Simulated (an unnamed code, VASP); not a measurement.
# Two plane-wave programs on IrC

The input INCAR:

```
SYSTEM = IrC
PREC = Accurate
ENCUT = 600
EDIFF = 1E-6
ISMEAR = 0
SIGMA = 0.1
LREAL = .FALSE.
LASPH = .TRUE.
NELM = 80
ALGO = Normal
ISIF = 3
LWAVE = .FALSE.
LCHARG = .FALSE.
GGA = PE
IBRION = 2
NSW = 100
EDIFFG = -0.01
```

The input KPOINTS:

```
regular mesh
0
G
  14 14 10
  0 0 0
```

File POSCAR:

```
IrC
1.0
    3.2698420694      0.0000000000      0.0000000000
    0.0000000000      3.2698420694      0.0000000000
    0.0000000000      0.0000000000      4.4004381735
Ir C
2 2
Direct
    0.0000000000      0.5000000000      0.2717256681
    0.5000000000      0.0000000000      0.7282743319
    0.0000000000      0.0000000000      0.0000000000
    0.5000000000      0.5000000000      0.0000000000
```

Input for the unnamed code:

```yaml
crystal:
  lattice:
    - [3.2698420694, 0.0, 0.0]
    - [0.0, 3.2698420694, 0.0]
    - [0.0, 0.0, 4.4004381735]
  atoms:
    - { symbol: Ir, position: [0.0, 0.5, 0.2717256681] }
    - { symbol: Ir, position: [0.5, 0.0, 0.7282743319] }
    - { symbol: C, position: [0.0, 0.0, 0.0] }
    - { symbol: C, position: [0.5, 0.5, 0.0] }
basis:
  ecutwfc: 420
kpoints:
  mp_grid: { grid: [14, 14, 10] }
hamiltonian:
  xc: pbe
scf:
  occupations: { method: gaussian, width: 0.1 }
output:
  forces: true
  stress: true
  eigenvalues: true
relax:
  adjacent_minimum: "off"
  f_tol: 0.01
  max_steps: 80
  cell: { stress_tol: 0.05 }
```

Alike in both runs: task relaxation of cell and atoms; functional PBE; k mesh 14 × 14 × 10; occupations gaussian, width 0.1 eV; no spin polarisation.

|  | VASP | unnamed code |
| --- | --- | --- |
| version | VASP 6.6.1 | unnamed code |
| potentials or method | VASP PAW PBE potentials, release 64 (Ir, C) | scalar-relativistic, plane waves, PAW |
| plane-wave cutoff (eV) | 600 | 420 |
| valence electrons in the cell | 26 | 42 |

|  | VASP | unnamed code | unnamed code less VASP |
| --- | --- | --- | --- |
| gap on the k mesh at the Fermi level, each at its own relaxed structure (eV) | none | none | - |
| relaxed volume (Å³/atom) | 11.78 | 11.75 | -0.038 |
| relaxed length of the cell vector where the two differ most in proportion (Å) | 3.324 | 3.317 | -0.0072 |

A gap of «none» marks a metal or a gap that the smearing closes. VASP's potentials hold 26 valence electrons a cell and the unnamed code's 42, so a difference there can come from the potentials and not from the codes.

Spin-orbit coupling is off throughout.

Time and hardware:

|  | unnamed code | VASP |
| --- | --- | --- |
| wall time | 35 s | not given |
| run on | 1 thread | 1 core |
| processor | Intel Xeon 6975P-C (Granite Rapids) | AMD EPYC 9R45 (Zen 5) |
| launch command | `dft run input.yaml --threads 1 --pin off --max-ram 2560MiB --backend cpu --events-out ev --progress --plain --runs-dir out` | `mpirun -np 1 vasp_std > vasp.out` |

Each time is that of a single run on a host shared with other jobs, which can slow it. The unnamed code's time covers its whole relaxation, of 5 steps. The unnamed code was a development build.
